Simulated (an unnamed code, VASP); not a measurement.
# One calculation of AgI, two programs

```
Ag I
1.0
     4.58000    0.00000    0.00000
    -2.29000    3.96640    0.00000
     0.00000    0.00000    7.51000
Ag I
2 2
Direct
  0.33333 0.66667 0.00000
  0.66667 0.33333 0.50000
  0.33333 0.66667 0.37500
  0.66667 0.33333 0.87500
```

Alike in both runs: task relaxation of cell and atoms; functional PBE; k mesh 6 × 6 × 4; occupations gaussian, width 0.02 eV; no spin polarisation.

```csv
,VASP,unnamed code
version,VASP 6.6.1,unnamed code
potentials or method,"VASP PAW PBE potentials, release 64 (Ag, I)","scalar-relativistic, plane waves, PAW"
plane-wave cutoff (eV),500,420
valence electrons in the cell,36,72
```

The unnamed code gave:

| Quantity | Value |
| --- | --- |
| gap on the k mesh at the Fermi level, each at its own relaxed structure (eV) | 1.37 |
| relaxed volume (Å³/atom) | 36.44 |
| relaxed length of the cell vector where the two differ most in proportion (Å) | 4.686 |

Problem. Which values does VASP return?

Solution. gap on the k mesh at the Fermi level, each at its own relaxed structure (eV): 1.37; relaxed volume (Å³/atom): 36.37; relaxed length of the cell vector where the two differ most in proportion (Å): 4.683.

VASP's potentials hold 36 valence electrons a cell and the unnamed code's 72, so a difference there can come from the potentials and not from the codes.

Spin-orbit coupling is off throughout.

Cost of the runs:

- unnamed code: 21 s of wall time on 4 threads of an Arm Neoverse V1, started by `dft run input.yaml --threads 4 --pin off --max-ram 9216MiB --backend cpu --events-out ev --progress --plain --runs-dir out`.

Each time is that of a single run on a host shared with other jobs, which can slow it. The unnamed code's time covers its whole relaxation, of 5 steps. The unnamed code was a development build.
